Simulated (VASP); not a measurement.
A run of VASP 6.6.1:

File INCAR:

```
SYSTEM = Cd
ALGO = Fast ; EDIFF = 1E-6
ENCUT = 520 ; GGA = PE
ISIF = 2 ; ISMEAR = 0
LASPH = .True. ; LCHARG = .True.
LELF = .True. ; LREAL = .False.
LVHAR = .True. ; LWAVE = .False.
NBANDS = 12 ; NELM = 100
PREC = Accurate ; SIGMA = 0.1
```

The input KPOINTS:

```
k-points
0
Gamma
  20 20 22
  0 0 0
```

POSCAR

```
Cd
1.0
    2.4790007118     -1.9850234832     -0.1593002464
    2.4790007118      1.9850234832     -0.1593002464
   -1.5957760867      0.0000000000      2.4728050902
Cd
1
Direct
    0.5000000000      0.5000000000      0.5000000000
```

Potentials or basis: VASP PAW PBE potentials, release 64 (Cd).

The run is started by

```console
$ cat potpaw_PBE.64/Cd/POTCAR > POTCAR
$ mpirun -np 1 vasp_std > vasp.out
```

Hardware: 1 thread of Intel(R) Xeon(R) Platinum 8259CL CPU @ 2.50GHz (Skylake/Cascade Lake), on a shared host.

Estimate the wall time of this run.

It took 4.2 min on 1 thread of Intel(R) Xeon(R) Platinum 8259CL CPU @ 2.50GHz (Skylake/Cascade Lake), on a shared host, peak memory 0.68 GiB. Counts: scf iterations 11, k points 2322.
